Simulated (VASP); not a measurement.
# In2Au (Fm-3m) in VASP: a series of runs, part 2 of 2

VASP 6.6.1.

**3. Vibrations by perturbation theory, LDA**

This run uses another cell than the first one, of 22.02 Å³/atom.

Contents of INCAR:

```
  PREC = Accurate
  ENCUT = 520
  EDIFF = 1E-8
  ISMEAR = -1
  SIGMA = 0.15
  LREAL = F
  LASPH = T
  NELM = 100
  ALGO = Fast
  ISIF = 2
  LWAVE = F
  LCHARG = F
  NBANDS = 26
  IBRION = 8
  NSW = 1
```

Contents of KPOINTS:

```
Automatic mesh
0
Gamma
  12 12 12
```

Contents of POSCAR:

```
In2Au
1.0
    0.0000000000      3.2083442964      3.2083442964
    3.2083442964      0.0000000000      3.2083442964
    3.2083442964      3.2083442964      0.0000000000
In Au
2 1
Direct
    0.2500000000      0.2500000000      0.2500000000
    0.7500000000      0.7500000000      0.7500000000
    0.0000000000      0.0000000000      0.0000000000
```

Potentials or basis: VASP PAW LDA potentials, release 64 (In_d, Au).

Command:

```
$ cat potpaw_LDA.64/In_d/POTCAR potpaw_LDA.64/Au/POTCAR > POTCAR
$ mpirun -np 1 vasp_std > vasp.out
```

OUTCAR:

```text
PREC = Accurate
   ENCUT = 520
   EDIFF = 1E-8
   ISMEAR = -1
   LREAL = F
   LASPH = T
   NELM = 100
   ISIF = 2
   IBRION = 8
   NSW = 1

 ion  position               nearest neighbor table
   1  0.250  0.250  0.250-   3 2.78   3 2.78   3 2.78   3 2.78   2 3.21   2 3.21   2 3.21   2 3.21
                             2 3.21   2 3.21
   2  0.750  0.750  0.750-   3 2.78   3 2.78   3 2.78   3 2.78   1 3.21   1 3.21   1 3.21   1 3.21
                             1 3.21   1 3.21
   3  0.000  0.000  0.000-   2 2.78   2 2.78   2 2.78   1 2.78   2 2.78   1 2.78   1 2.78   1 2.78

  LATTYP: Found a face centered cubic cell.
 ALAT       =     6.4166885928

  Lattice vectors:

 A1 = (   0.0000000000,   3.2083442964,   3.2083442964)
 A2 = (   3.2083442964,   0.0000000000,   3.2083442964)
 A3 = (   3.2083442964,   3.2083442964,   0.0000000000)

Analysis of symmetry for initial positions (statically):
=====================================================================
 Subroutine PRICEL returns:
 Original cell was already a primitive cell.

 Routine SETGRP: Setting up the symmetry group for a
 face centered cubic supercell.

 Subroutine GETGRP returns: Found 48 space group operations
 (whereof 48 operations were pure point group operations)
 out of a pool of 48 trial point group operations.

The static configuration has the point symmetry O_h .

Analysis of symmetry for dynamics (positions and initial velocities):
=====================================================================
 Subroutine PRICEL returns:
 Original cell was already a primitive cell.

 Routine SETGRP: Setting up the symmetry group for a
 face centered cubic supercell.

 Subroutine GETGRP returns: Found 48 space group operations
 (whereof 48 operations were pure point group operations)
 out of a pool of 48 trial point group operations.

The dynamic configuration has the point symmetry O_h .

 Subroutine INISYM returns: Found 48 space group operations
 (whereof 48 operations are pure point group operations),
 and found     1 'primitive' translations

----------------------------------------------------------------------------------------

                                     Primitive cell

  volume of cell :      66.0500

  direct lattice vectors                    reciprocal lattice vectors
     0.000000000  3.208344296  3.208344296    -0.155843623  0.155843623  0.155843623
     3.208344296  0.000000000  3.208344296     0.155843623 -0.155843623  0.155843623
     3.208344296  3.208344296  0.000000000     0.155843623  0.155843623 -0.155843623

  length of vectors
     4.537284017  4.537284017  4.537284017     0.269929074  0.269929074  0.269929074

[... 142 lines left out ...]
      1      -6.5513      2.00000
      2      -6.5513      2.00000
      3      -6.3786      2.00000
      4      -6.3786      2.00000
      5      -6.3786      2.00000
      6      -6.0635      2.00000
[... 685 lines left out ...]
     25      16.8508      0.00000
     26      17.3958      0.00000

 [... further k-points ...]

------------------------ aborting loop because EDIFF is reached ----------------------------------------

  FORCE on cell =-STRESS in cart. coord.  units (eV):
  Direction    XX          YY          ZZ          XY          YZ          ZX
  --------------------------------------------------------------------------------------
  -------------------------------------------------------------------------------------
  Total        0.8957166      0.8957166      0.8957166     -0.0000000     -0.0000000     -0.0000000
  in kB       21.7274279     21.7274279     21.7274279     -0.0000000     -0.0000000     -0.0000000
  external PRESSURE =      21.7274279 kB  Pullay stress =       0.0000000 kB

 VOLUME and BASIS-vectors are now :
 -----------------------------------------------------------------------------
  energy-cutoff  :      520.00
  volume of cell :       66.05
      direct lattice vectors                 reciprocal lattice vectors
     0.000000000  3.208344296  3.208344296    -0.155843623  0.155843623  0.155843623
     3.208344296  0.000000000  3.208344296     0.155843623 -0.155843623  0.155843623
     3.208344296  3.208344296  0.000000000     0.155843623  0.155843623 -0.155843623

 POSITION                                       TOTAL-FORCE (eV/Angst)
 -----------------------------------------------------------------------------------
      1.60417      1.60417      1.60417         0.000000      0.000000      0.000000
      4.81252      4.81252      4.81252        -0.000000     -0.000000     -0.000000
      0.00000      0.00000      0.00000         0.000000      0.000000     -0.000000
 -----------------------------------------------------------------------------------
    total drift:                                0.000000      0.000000      0.000000

  FREE ENERGIE OF THE ION-ELECTRON SYSTEM (eV)
  ---------------------------------------------------
  free  energy   TOTEN  =       -11.7116181169 eV

  energy  without entropy=      -11.6370436768  energy(sigma->0) =      -11.67433090

[... ionic steps 2 to 9 ...]

--------------------------------------- Ionic step       10  -------------------------------------------

 Free energy of the ion-electron system (eV)
  ---------------------------------------------------
  ---------------------------------------------------
  free energy    TOTEN  =        -0.29162476 eV

  energy without entropy =       -0.29162476

------------------------ aborting loop because EDIFF is reached ----------------------------------------

 INTERNAL STRAIN TENSOR  FOR ION    3  DIRECTION 1   (eV/Angst):
 -----------------------------------------------------------------------------
    -0.01739  0.00000  0.00000
    -0.00000  0.01969 -0.00000
     0.00000 -0.00000  0.01969

 INTERNAL STRAIN TENSOR FOR ION    3 for displacements in x,y,z  (eV/Angst):
          X           Y           Z          XY          YZ          ZX
  --------------------------------------------------------------------------------
  x     0.00000     0.00000     0.00000     0.00000     0.00000     0.00000
  y     0.00000     0.00000     0.00000     0.00000     0.00000     0.00000
  z     0.00000     0.00000     0.00000     0.00000     0.00000     0.00000

 SECOND DERIVATIVES (NOT SYMMETRIZED)
 ------------------------------------
               1X          1Y          1Z          2X          2Y          2Z          3X          3Y          3Z
  1X    -5.194234    0.000000    0.000000    1.657816    0.000000    0.000000    3.536417    0.000000    0.000000
  1Y     0.000000   -5.194234    0.000000    0.000000    1.657816    0.000000    0.000000    3.536417    0.000000
  1Z     0.000000    0.000000   -5.194234    0.000000    0.000000    1.657816    0.000000    0.000000    3.536417
  2X     1.657816    0.000000    0.000000   -5.194234    0.000000    0.000000    3.536417    0.000000    0.000000
  2Y     0.000000    1.657816    0.000000    0.000000   -5.194234    0.000000    0.000000    3.536417    0.000000
  2Z     0.000000    0.000000    1.657816    0.000000    0.000000   -5.194234    0.000000    0.000000    3.536417
  3X     3.539154    0.000000    0.000000    3.539154    0.000000    0.000000   -7.078307    0.000000    0.000000
  3Y     0.000000    3.539154    0.000000    0.000000    3.539154    0.000000    0.000000   -7.078307    0.000000
  3Z     0.000000    0.000000    3.539154    0.000000    0.000000    3.539154    0.000000    0.000000   -7.078307

 Eigenvectors and eigenvalues of the dynamical matrix
 ----------------------------------------------------

   1 f  =    4.038611 THz    25.375339 2PiTHz  134.713551 cm-1    16.702344 meV
             X         Y         Z           dx          dy          dz
      1.604172  1.604172  1.604172    -0.440029   -0.192147    0.014498
      4.812516  4.812516  4.812516    -0.440029   -0.192147    0.014498
      0.000000  0.000000  0.000000     0.672191    0.293525   -0.022148
[... 43 lines left out ...]
   9 f/i=    0.000779 THz     0.004892 2PiTHz    0.025970 cm-1     0.003220 meV
             X         Y         Z           dx          dy          dz
      1.604172  1.604172  1.604172    -0.002850    0.048044   -0.516650
      4.812516  4.812516  4.812516    -0.002850    0.048044   -0.516650
      0.000000  0.000000  0.000000    -0.003732    0.062901   -0.676419

--------------------------------------------------------------------------------------------------------

 ELASTIC MODULI CONTR FROM IONIC RELAXATION (kBar)
 Direction    XX          YY          ZZ          XY          YZ          ZX
 --------------------------------------------------------------------------------
 XX          -0.0000      0.0000      0.0000     -0.0000     -0.0000      0.0000
 YY           0.0000     -0.0000      0.0000      0.0000      0.0000     -0.0000
 ZZ           0.0000      0.0000     -0.0000     -0.0000     -0.0000     -0.0000
 XY          -0.0000      0.0000     -0.0000   -254.1832      0.0000      0.0000
 YZ          -0.0000      0.0000     -0.0000      0.0000   -254.1832     -0.0000
 ZX           0.0000     -0.0000     -0.0000      0.0000     -0.0000   -254.1832
 --------------------------------------------------------------------------------
```

stdout:

```text
POSCAR found type information on POSCAR InAu
 POSCAR found :  2 types and       3 ions
 scaLAPACK will be used
 LDA part: xc-table for (Slater(with rela. corr.)+CA(PZ))
 , standard interpolation
 POSCAR, INCAR and KPOINTS ok, starting setup
 FFT: planning ... GRIDC
 FFT: planning ... GRID_SOFT
 FFT: planning ... GRID
 WAVECAR not read
 entering main loop
 Linear response reoptimize wavefunctions to high precision
 Linear response DOF=           2
 Linear response progress:
 first order change of Fermi-energy   0.96250E-05
 force on displaced ion       1 direction 1 :  -5.194   0.000   0.000
 Linear response progress:
 first order change of Fermi-energy   0.14519E-03
 force on displaced ion       3 direction 1 :  -7.078   0.000   0.000
 Linear response finished
```

Run time: 23 min. Hardware: 1 thread of Intel Xeon 8259CL, shared host; peak memory 0.98 GiB.

Results:

```
Highest phonon frequency at Γ : 135 cm⁻¹
```

Phonon frequencies in cm⁻¹ (negative: imaginary):
| q point | frequencies |
| --- | --- |
| (0.000, 0.000, 0.000) | 0 0 0 127 127 127 135 135 135 |

Caveat: the cell stands under pressure or tension, which shifts response properties; spin-orbit coupling is left out, which moves the levels of the heavy elements.
